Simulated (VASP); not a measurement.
# HC20 in VASP: further runs

Runs on HC20. Level: LDA. Tasks: single point.

Everything below comes from runs of VASP 6.6.1. Logs are shortened: lines on timing, memory, paths and dates and some standing lists are left out, and cuts for length are marked.

## (1) The cell of the first run

The cell holds a slab with vacuum, 42 atoms: a = 7.202 Å, b = 8.468 Å, c = 22.792 Å, α = 90.00°, β = 90.00°, γ = 113.08°.

## (2) Single point, LDA

The input, INCAR:

```
ALGO = Normal
DIPOL = 0.5 0.5 0.288
EDIFF = 1E-6
ENCUT = 520
IDIPOL = 3
ISIF = 2
ISMEAR = 0
LASPH = T
LCHARG = F
LDIPOL = T
LREAL = Auto
LUSENCCL = F
LWAVE = F
NBANDS = 108
NELM = 100
PREC = Accurate
SIGMA = 0.05
```

The input, KPOINTS:

```
k-points
0
Gamma
  4 4 1
```

The input, POSCAR:

```
HC20
1.0
    7.2015518731      0.0000000000      0.0000000000
   -3.3194130427      7.7907812636      0.0000000000
    0.0000000000      0.0000000000     22.7916832250
C H
40 2
Direct
    0.2501129010      0.1667043003      0.1755026147
    0.2501129010      0.6667043003      0.1755026147
    0.7501129009      0.1667043003      0.1755026147
    0.7501129009      0.6667043003      0.1755026147
    0.2498870990      0.3332956997      0.1755026147
    0.2498870990      0.8332956997      0.1755026147
    0.7498870990      0.3332956997      0.1755026147
    0.7498870990      0.8332956997      0.1755026147
    0.2501129010      0.4167043003      0.2291325538
    0.2501129010      0.9167043003      0.2291325538
    0.7501129009      0.4167043003      0.2291325538
    0.7501129009      0.9167043003      0.2291325538
    0.2498870990      0.0832956997      0.2291325538
    0.2498870991      0.5832956997      0.2291325538
    0.7498870990      0.0832956997      0.2291325538
    0.7498870990      0.5832956997      0.2291325538
    0.2500458055      0.1676520614      0.2827258575
    0.2500458055      0.6676520614      0.2827258575
    0.7500458055      0.1676520614      0.2827258575
    0.7500458055      0.6676520614      0.2827258575
    0.2499541945      0.3323479386      0.2827258575
    0.2499541945      0.8323479386      0.2827258575
    0.7499541945      0.3323479386      0.2827258575
    0.7499541945      0.8323479386      0.2827258575
    0.2500622594      0.4183368654      0.3365410697
    0.2500622594      0.9183368654      0.3365410697
    0.7500622594      0.4183368654      0.3365410697
    0.7500622594      0.9183368654      0.3365410697
    0.2499377406      0.0816631346      0.3365410697
    0.2499377406      0.5816631346      0.3365410697
    0.7499377406      0.0816631346      0.3365410697
    0.7499377406      0.5816631346      0.3365410697
    0.2501903787      0.1771682769      0.3857408485
    0.2501903787      0.6771682769      0.3857408485
    0.7501903787      0.1771682769      0.3857408485
    0.7501903787      0.6771682769      0.3857408485
    0.2498096213      0.3228317231      0.3857408485
    0.2498096213      0.8228317231      0.3857408485
    0.7498096213      0.3228317231      0.3857408485
    0.7498096213      0.8228317231      0.3857408485
    0.9998096213      0.2136619033      0.4195251018
    0.9998096213      0.4320015429      0.4195251018
```

Potentials or basis: VASP PAW LDA potentials, release 64 (C, H).

On the command line:

```bash
$ cat potpaw_LDA.64/C/POTCAR potpaw_LDA.64/H/POTCAR > POTCAR
$ mpirun -np 1 vasp_std > vasp.out
```

OUTCAR:

```text
EDIFF = 1E-6
   ENCUT = 520
   ISIF = 2
   ISMEAR = 0
   LASPH = T
   LREAL = Auto
   NELM = 100
   PREC = Accurate

 ion  position               nearest neighbor table
   1  0.250  0.167  0.176-   5 1.41  13 1.41
   2  0.250  0.667  0.176-   6 1.41  14 1.41
   3  0.750  0.167  0.176-   7 1.41  15 1.41
   4  0.750  0.667  0.176-   8 1.41  16 1.41
   5  0.250  0.333  0.176-   1 1.41   9 1.41
   6  0.250  0.833  0.176-   2 1.41  10 1.41
   7  0.750  0.333  0.176-   3 1.41  11 1.41
   8  0.750  0.833  0.176-   4 1.41  12 1.41
   9  0.250  0.417  0.229-  14 1.41   5 1.41  21 1.41
  10  0.250  0.917  0.229-  13 1.41   6 1.41  22 1.41
  11  0.750  0.417  0.229-  16 1.41   7 1.41  23 1.41
  12  0.750  0.917  0.229-  15 1.41   8 1.41  24 1.41
  13  0.250  0.083  0.229-  10 1.41   1 1.41  17 1.41
  14  0.250  0.583  0.229-   9 1.41   2 1.41  18 1.41
[... 16 lines left out ...]
  31  0.750  0.082  0.337-  35 1.38  28 1.38  19 1.43
  32  0.750  0.582  0.337-  36 1.38  27 1.38  20 1.43
  33  0.250  0.177  0.386-  37 1.23  29 1.38
  34  0.250  0.677  0.386-  38 1.23  30 1.38
  35  0.750  0.177  0.386-  39 1.23  31 1.38
  36  0.750  0.677  0.386-  40 1.23  32 1.38
  37  0.250  0.323  0.386-  33 1.23  25 1.38
  38  0.250  0.823  0.386-  34 1.23  26 1.38
  39  0.750  0.323  0.386-  35 1.23  27 1.38
  40  0.750  0.823  0.386-  36 1.23  28 1.38
  41  1.000  0.214  0.420-
  42  1.000  0.432  0.420-

  LATTYP: Found a simple monoclinic cell.
 ALAT       =     7.2015518731
 B/A-ratio  =     3.1648294182
 C/A-ratio  =     1.1759212235
 COS(beta)  =    -0.3919737412

  Lattice vectors:

 A1 = (   7.2015518731,   0.0000000000,   0.0000000000)
 A2 = (   0.0000000000,   0.0000000000, -22.7916832250)
 A3 = (  -3.3194130427,   7.7907812636,   0.0000000000)

Analysis of symmetry for initial positions (statically):
=====================================================================
 Subroutine PRICEL returns:
 Original cell was already a primitive cell.

 Routine SETGRP: Setting up the symmetry group for a
 simple monoclinic supercell.

 Subroutine GETGRP returns: Found  1 space group operations
 (whereof  1 operations were pure point group operations)
 out of a pool of  4 trial point group operations.

The static configuration has the point symmetry C_1 .

Analysis of symmetry for dynamics (positions and initial velocities):
=====================================================================
 Subroutine PRICEL returns:
 Original cell was already a primitive cell.

 Routine SETGRP: Setting up the symmetry group for a
 simple monoclinic supercell.

 Subroutine GETGRP returns: Found  1 space group operations
 (whereof  1 operations were pure point group operations)
 out of a pool of  4 trial point group operations.

The dynamic configuration has the point symmetry C_1 .

 Subroutine INISYM returns: Found  1 space group operations
 (whereof  1 operations are pure point group operations),
 and found     1 'primitive' translations

----------------------------------------------------------------------------------------

                                     Primitive cell

  volume of cell :    1278.7437

  direct lattice vectors                    reciprocal lattice vectors
     7.201551873  0.000000000  0.000000000     0.138858960  0.059163545 -0.000000000
    -3.319413043  7.790781264  0.000000000     0.000000000  0.128356832  0.000000000
     0.000000000  0.000000000 22.791683225     0.000000000 -0.000000000  0.043875654

  length of vectors
     7.201551873  8.468457690 22.791683225     0.150937523  0.128356832  0.043875654

  position of ions in fractional coordinates (direct lattice)
     0.250112901  0.166704300  0.175502615
     0.250112901  0.666704300  0.175502615
     0.750112901  0.166704300  0.175502615
     0.750112901  0.666704300  0.175502615
     0.249887099  0.333295700  0.175502615
     0.249887099  0.833295700  0.175502615
[... 34 lines left out ...]
     0.999809621  0.213661903  0.419525102
     0.999809621  0.432001543  0.419525102

  ion indices of the primitive-cell ions
   primitive index   ion index
                 1           1
                 2           2
                 3           3
                 4           4
                 5           5
                 6           6
[... 34 lines left out ...]
                41          41
                42          42

----------------------------------------------------------------------------------------

 KPOINTS: k-points

Automatic generation of k-mesh.
 Grid dimensions read from file:
 generate k-points for:    4    4    1

 Generating k-lattice:

  Cartesian coordinates                     Fractional coordinates (reciprocal lattice)
     0.034714740  0.014790886 -0.000000000     0.250000000 -0.000000000  0.000000000
     0.000000000  0.032089208  0.000000000     0.000000000  0.250000000  0.000000000
     0.000000000 -0.000000000  0.043875654     0.000000000  0.000000000  1.000000000

[... 48 lines left out ...]
   NELECT =     162.0000    total number of electrons
   NUPDOWN=      -1.0000    fix difference up-down
   EMIN   =  10.00;   EMAX   =-10.00  energy-range for DOS
   EFERMI =   0.00;   METHOD = LEGACY
   ISMEAR =     0;   SIGMA  =   0.05  broadening in eV -4-tet -1-fermi 0-gaus
   EFERMI_NEDOS =   21; number of points for ismear=-14 and -15
   IALGO  =     38    algorithm
   IMIX   =      4    mixing-type and parameters
     AMIX     =   0.40;   BMIX     =  1.00
     AMIX_MAG =   1.60;   BMIX_MAG =  1.00
  volume/ion in A,a.u.               =      30.45       205.46
  Fermi-wavevector in a.u.,A,eV,Ry     =   0.822215  1.553761  9.198046  0.676037
  Thomas-Fermi vector in A             =   1.933511
   LORBIT       =      0    0 simple, 1 ext, 2 COOP (PROOUT), +10 PAW based schemes
   GGA     = CA    functional components
   LHFCALC =     F    Hartree Fock is set to
   AEXX    =    0.0000 exact exchange contribution
   IVDW    =     0    specifies the selected vdW correction
   LEPSILON=     F    determine dielectric tensor
   LRPA    =     F    only Hartree local field effects (RPA)
 non-spin polarized calculation
 Gauss-broadening in eV      SIGMA  =   0.05
  energy-cutoff  :      520.00
  volume of cell :     1278.74
 maximum number of plane-waves:     34461
 NGX is ok and might be reduce to    54

 dipolmoment           0.000000      0.000000      0.590651 electrons x Angstroem

 number of electron     162.0000011 magnetization

 dipolmoment           0.000000      0.000000     -0.237667 electrons x Angstroem

 Free energy of the ion-electron system (eV)
  ---------------------------------------------------
  ext. energy  EPLUGINS =         0.00000000
  ---------------------------------------------------
  free energy    TOTEN  =      -367.07875360 eV

  energy without entropy =     -367.06777286  energy(sigma->0) =     -367.07326323

 E-fermi :  -3.3953     XC(G=0):  -3.7697

 val. band max:       -3.4255315182   @ k =   0.5000   0.0000   0.0000
 cond. band min:      -3.3763383561   @ k =   0.0000   0.0000   0.0000
 fundamental gap:      0.0491931621
 Fermi energy:        -3.3953337880

 k-point     1 :       0.0000    0.0000    0.0000
  band No.  band energies     occupation
      1     -22.1614      2.00000
      2     -21.8185      2.00000
      3     -20.8159      2.00000
      4     -20.6337      2.00000
      5     -20.4650      2.00000
      6     -20.3080      2.00000
[... 85 lines left out ...]
     92      -1.3224      0.00000
     93      -1.1648      0.00000

 k-point     2 :       0.2500    0.0000    0.0000
  band No.  band energies     occupation
      1     -22.1177      2.00000
      2     -21.8684      2.00000
      3     -20.8152      2.00000
      4     -20.6786      2.00000
      5     -20.4201      2.00000
      6     -20.3006      2.00000
[... 757 lines left out ...]
     92      -0.6083      0.00000
     93      -0.3956      0.00000

 k-point    10 :       0.5000    0.5000    0.0000
  band No.  band energies     occupation
      1     -21.7759      2.00000
      2     -21.6867      2.00000
      3     -21.5445      2.00000
      4     -21.5232      2.00000
      5     -19.9970      2.00000
      6     -19.8848      2.00000
[... 85 lines left out ...]
     92      -0.5610      0.00000
     93      -0.4685      0.00000
 [bands above 93 left out]

------------------------ aborting loop because EDIFF is reached ----------------------------------------

 vacuum level on the upper side and lower side of the slab       (xc-potential included)        -0.463         0.282

  FORCE on cell =-STRESS in cart. coord.  units (eV):
  Direction    XX          YY          ZZ          XY          YZ          ZX
  --------------------------------------------------------------------------------------
  -------------------------------------------------------------------------------------
  Total       -9.1240024     -0.4758272     -6.3021562     -3.8634934     -0.6026280     -0.9234932
  in kB      -11.4317435     -0.5961785     -7.8961654     -4.8406897     -0.7550512     -1.1570730
  external PRESSURE =      -6.6413625 kB  Pullay stress =       0.0000000 kB

 VOLUME and BASIS-vectors are now :
 -----------------------------------------------------------------------------
  energy-cutoff  :      520.00
  volume of cell :     1278.74
      direct lattice vectors                 reciprocal lattice vectors
     7.201551873  0.000000000  0.000000000     0.138858960  0.059163545 -0.000000000
    -3.319413043  7.790781264  0.000000000     0.000000000  0.128356832  0.000000000
     0.000000000  0.000000000 22.791683225     0.000000000 -0.000000000  0.043875654

 POSITION                                       TOTAL-FORCE (eV/Angst)
 -----------------------------------------------------------------------------------
      1.24784      1.29876      4.00000        -2.722376      6.550913      1.057633
     -0.41187      5.19415      4.00000        -2.760347      6.428215      1.051776
      4.84862      1.29876      4.00000        -2.730979      6.455324      1.129650
      3.18891      5.19415      4.00000        -2.737671      6.612065      1.181087
      0.69323      2.59663      4.00000         2.738098     -6.498463      1.101690
     -0.96648      6.49202      4.00000         2.719621     -6.471982      1.117232
[... 34 lines left out ...]
      6.49095      1.66459      9.56168        -0.945285     -0.431673     -1.047885
      5.76619      3.36563      9.56168        -1.466768      0.109301     -0.517483
 -----------------------------------------------------------------------------------
    total drift:                               -0.000099     -0.000062     -0.043255

  FREE ENERGIE OF THE ION-ELECTRON SYSTEM (eV)
  ---------------------------------------------------
  free  energy   TOTEN  =      -367.0787536027 eV

  energy  without entropy=     -367.0677728577  energy(sigma->0) =     -367.07326323

 vacuum level on the upper side and lower side of the slab         2.411         3.172
```

Wall time 6.1 min (1 × NVIDIA H100 80GB with 1 thread of AMD EPYC 7R13 (Zen 3), shared host); peak memory 2.2 GiB.

Results:

| Item | Value |
| --- | --- |
| Free energy | -367.0788 eV |
| Largest force | 7.253 eV/Å |
| Band gap on the k mesh | 0.05 eV (least direct gap 0.08 eV) |

Forces on the atoms (eV/Å):
```
C   -2.722  6.551  1.058
C   -2.760  6.428  1.052
C   -2.731  6.455  1.130
C   -2.738  6.612  1.181
C    2.738 -6.498  1.102
C    2.720 -6.472  1.117
C    2.748 -6.408  1.071
C    2.738 -6.607  1.195
C   -0.195  0.484 -1.224
C   -0.144  0.437 -1.149
C   -0.191  0.336 -1.169
C   -0.157  0.385 -1.184
C    0.172 -0.412 -1.092
C    0.234 -0.434 -1.093
C    0.130 -0.339 -1.150
C    0.128 -0.413 -1.189
C   -0.076 -0.032 -0.134
C    0.081 -0.125 -0.049
C    0.120 -0.329 -0.211
C    0.023  0.009 -0.066
C    0.042  0.156  0.079
C   -0.051  0.057 -0.064
C   -0.170  0.246 -0.103
C    0.040  0.032 -0.076
C    0.114  0.537 -0.808
C    0.146  0.062 -0.026
C   -0.402 -0.244 -0.912
C   -0.052  0.222  0.045
C    0.050 -0.289 -0.096
C    0.129 -0.110 -0.344
C   -0.813 -0.020 -0.883
C    0.084 -0.270  0.030
C    0.846 -1.791  0.103
C   -0.127 -1.256  0.478
C    4.363 -4.231  1.519
C    0.042 -0.098  0.202
C   -2.214  1.209  1.226
C   -0.368  0.798  0.324
C    0.667  5.560  1.486
C   -0.030  0.125  0.191
H   -0.945 -0.432 -1.048
H   -1.467  0.109 -0.517
```

Levels at points of the mesh, in eV from the valence-band top:
| k point | band 79 | band 80 | band 81 | band 82 | band 83 | band 84 |
| --- | --- | --- | --- | --- | --- | --- |
| (0.00, 0.00, 0.00) | -0.43 | -0.41 | -0.03 | 0.05 | 0.44 | 0.62 |
| (0.50, 0.00, 0.00) | -0.45 | -0.25 | 0.00 | 0.08 | 0.29 | 0.58 |
| (0.00, 0.50, 0.00) | -1.05 | -1.04 | -0.01 | 0.30 | 0.66 | 0.68 |
| (0.50, 0.50, 0.00) | -0.78 | -0.76 | -0.11 | 0.30 | 0.62 | 0.70 |

## (3) Single point, LDA

The input, INCAR:

```
PREC = Accurate
ENCUT = 520
EDIFF = 1E-6
ISMEAR = 0
SIGMA = 0.05
LREAL = Auto
LASPH = T
NELM = 100
ALGO = Normal
ISIF = 2
LWAVE = F
LCHARG = T
LDIPOL = T
IDIPOL = 3
DIPOL = 0.5 0.5 0.289
GGA = CA
LELF = T
LVHAR = T
LVACPOTAV = T
NBANDS = 108
LUSENCCL = F
```

The input, KPOINTS:

```
Automatic mesh
0
Gamma
  4 4 1
```

Changes to POSCAR since step 2:

```diff
@@ -48,3 +48,3 @@
     0.7498096213      0.8228317231      0.3857408485
-    0.9998096213      0.2136619033      0.4195251018
-    0.9998096213      0.4320015429      0.4195251018
+    0.9998096213      0.2844540147      0.4335653110
+    0.9998096213      0.3612094315      0.4335653110
```

Potentials or basis: VASP PAW LDA potentials, release 64 (C, H).

On the command line:

```bash
$ cat potpaw_LDA.64/C/POTCAR potpaw_LDA.64/H/POTCAR > POTCAR
$ mpirun -np 1 vasp_std > vasp.out
```

Wall time 4.7 min (1 × NVIDIA H100 80GB with 1 thread of AMD EPYC 7R13 (Zen 3), shared host); peak memory 2.3 GiB.

The run converged. Its results:

* Free energy: -368.5122 eV
* Largest force: 6.943 eV/Å
* Band gap on the k mesh: 0.02 eV (least direct gap 0.04 eV)

Forces in eV/Å, atoms in the order of the input:
```
C   -2.635  6.305  1.117
C   -2.732  6.279  1.143
C   -2.677  6.275  1.097
C   -2.678  6.272  1.123
C    2.615 -6.316  1.137
C    2.746 -6.256  1.117
C    2.676 -6.278  1.088
C    2.671 -6.278  1.131
C   -0.139  0.385 -1.208
C   -0.182  0.382 -1.210
C   -0.147  0.386 -1.152
C   -0.181  0.382 -1.219
C    0.128 -0.373 -1.186
C    0.176 -0.387 -1.199
C    0.180 -0.368 -1.164
C    0.159 -0.397 -1.213
C    0.003 -0.101 -0.047
C   -0.017 -0.010 -0.011
C    0.032  0.103 -0.083
C    0.010 -0.024  0.038
C   -0.001  0.049  0.020
C   -0.010 -0.013  0.020
C    0.110 -0.045 -0.089
C   -0.012  0.024  0.048
C    0.004  0.018 -0.032
C    0.001  0.031  0.022
C    0.001 -0.059  0.153
C   -0.021 -0.088  0.005
C    0.049  0.230 -0.031
C    0.054 -0.046  0.008
C   -0.006  0.066  0.145
C   -0.062  0.025  0.013
C    0.232 -0.615  0.183
C    0.055 -0.162  0.118
C   -0.767 -0.913 -0.618
C    0.089 -0.202  0.052
C    0.086  0.241 -0.182
C   -0.097  0.138  0.020
C   -1.191  0.151 -0.640
C   -0.079  0.210  0.047
H    2.941 -4.503  0.690
H   -1.385  5.482  0.747
```

Levels at points of the mesh, in eV from the valence-band top:
```csv
k point,band 79,band 80,band 81,band 82,band 83,band 84
"(0.00, 0.00, 0.00)",-0.82,-0.21,0.00,0.09,0.48,0.59
"(0.50, 0.00, 0.00)",-0.94,-0.14,-0.10,0.15,0.24,0.69
"(0.00, 0.50, 0.00)",-1.08,-1.08,-1.04,0.58,0.63,0.66
"(0.50, 0.50, 0.00)",-1.04,-0.80,-0.77,0.46,0.54,0.74
```

## (4) Single point, LDA

The input, INCAR:

```
PREC = Accurate ; ENCUT = 520
EDIFF = 1E-6 ; ISMEAR = 0
SIGMA = 0.05 ; LREAL = Auto
LASPH = T ; NELM = 60
ALGO = Normal ; ISIF = 2
LWAVE = F ; LCHARG = T
LDIPOL = T ; IDIPOL = 3
DIPOL = 0.5 0.5 0.288 ; GGA = CA
LELF = T ; LVHAR = T
LVACPOTAV = T ; NBANDS = 108
LUSENCCL = F
```

The input, KPOINTS:

```
regular mesh
0
Gamma
  4 4 1
```

Changes to POSCAR since step 3:

```diff
@@ -48,3 +48,3 @@
     0.7498096213      0.8228317231      0.3857408485
-    0.9998096213      0.2844540147      0.4335653110
-    0.9998096213      0.3612094315      0.4335653110
+    0.9998096213      0.2685715476      0.4054848926
+    0.9998096213      0.3770918985      0.4054848926
```

On the command line:

```bash
$ cat potpaw_LDA.64/C/POTCAR potpaw_LDA.64/H/POTCAR > POTCAR
$ mpirun -np 1 vasp_std > vasp.out
```

Run time: 4.5 min. Hardware: 1 × NVIDIA H100 80GB with 1 thread of AMD EPYC 7R13 (Zen 3), shared host; peak memory 2.3 GiB.

It converged, with:

```
Free energy            : -367.7101 eV
Largest force          : 7.035 eV/Å
Band gap on the k mesh : 0.05 eV (least direct gap 0.11 eV)
```

Forces on the atoms (eV/Å):
```
C   -2.670  6.316  1.095
C   -2.764  6.314  1.125
C   -2.766  6.385  1.038
C   -2.613  6.354  1.151
C    2.615 -6.302  1.110
C    2.774 -6.290  1.120
C    2.735 -6.393  1.027
C    2.649 -6.335  1.144
C   -0.137  0.387 -1.251
C   -0.151  0.357 -1.203
C   -0.135  0.352 -1.093
C   -0.204  0.362 -1.216
C    0.122 -0.327 -1.104
C    0.188 -0.395 -1.144
C    0.168 -0.334 -1.077
C    0.089 -0.410 -1.224
C    0.007 -0.203 -0.204
C   -0.032 -0.044 -0.087
C    0.066  0.190 -0.290
C    0.030 -0.048  0.068
C    0.037  0.305  0.102
C   -0.018 -0.014 -0.018
C    0.174 -0.101 -0.244
C    0.001  0.061  0.072
C    0.634  0.348 -1.093
C    0.045  0.030  0.019
C   -0.185 -0.020  0.049
C   -0.001 -0.096  0.041
C    0.170  0.381 -0.015
C    0.165 -0.258 -0.101
C   -0.236 -0.089  0.081
C   -0.074  0.018  0.028
C    0.748 -2.069  0.310
C    0.018 -0.458  0.275
C   -0.101 -2.797 -0.278
C    0.093 -0.274  0.121
C   -1.613  1.192  0.250
C   -0.186  0.333  0.100
C   -1.827  1.816 -0.304
C   -0.105  0.269  0.091
H    0.868  2.150  0.649
H    1.423 -0.663  0.881
```

Levels at points of the mesh, in eV from the valence-band top:
```
           k point  band 78  band 79  band 80  band 81  band 82  band 83  band 84  band 85
(0.00, 0.00, 0.00)    -0.90    -0.78    -0.24     0.00     0.20     0.28     0.55     0.66
(0.50, 0.00, 0.00)    -0.95    -0.63    -0.22    -0.07     0.05     0.37     0.55     0.98
(0.00, 0.50, 0.00)    -1.09    -1.08    -1.06    -0.31     0.39     0.63     0.67     0.77
(0.50, 0.50, 0.00)    -1.16    -0.83    -0.81    -0.29     0.32     0.56     0.71     0.84
```

## (5) Overview

| cell | gap on the mesh (eV) | largest force (eV/Å) |
| --- | --- | --- |
| as given, atomic positions A | 0.05 | 7.25 |
| as given, atomic positions B | 0.02 | 6.94 |
| as given, atomic positions C | 0.05 | 7.04 |

Alike in all rows: task single point; level LDA; potentials or basis VASP PAW LDA potentials, release 64 (C, H); no spin polarisation; k mesh 4 × 4 × 1; cutoff (eV) 520; smearing gaussian 0.05 eV.

Absolute energies hang on the potentials; compare differences alone.
